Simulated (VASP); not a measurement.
A run of VASP 6.6.1:

Contents of INCAR:

```
ALGO     = Normal         # electronic algorithm
EDIFF    = 1E-6           # SCF threshold, eV
ENCUT    = 520            # plane-wave cutoff, eV
GGA      = PE             # functional
ISIF     = 2              # what is computed and relaxed
ISMEAR   = -1             # smearing method
LASPH    = True           # aspherical terms in the spheres
LCHARG   = False          # write CHGCAR
LREAL    = False          # projectors in reciprocal space
LWAVE    = False          # write WAVECAR
NBANDS   = 16             # bands
NELM     = 60             # most SCF steps
PREC     = Accurate       # precision mode
SIGMA    = 0.02           # smearing width, eV
```

File KPOINTS:

```
k-points
0
Gamma
  8 8 8
```

File POSCAR:

```
GaSb
1.0
   -0.0306587880      3.0658787979      3.0658787979
    3.0658787979     -0.0306587880      3.0658787979
    3.0658787979      3.0658787979     -0.0306587880
Ga Sb
1 1
Direct
   -0.0006560589     -0.0006560589     -0.0006560589
    0.2506560589      0.2506560589      0.2506560589
```

Potentials or basis: VASP PAW PBE potentials, release 64 (Ga_d, Sb).

Command:

```sh
$ cat potpaw_PBE.64/Ga_d/POTCAR potpaw_PBE.64/Sb/POTCAR > POTCAR
$ mpirun -np 1 vasp_std > vasp.out
```

Hardware: 1 thread of Intel Xeon 8259CL, on a shared host.

Estimate the wall time of this run.

Wall time 63 s on 1 thread of Intel Xeon 8259CL (shared host), peak memory 0.22 GiB. Counts: scf iterations 12, k points 65.
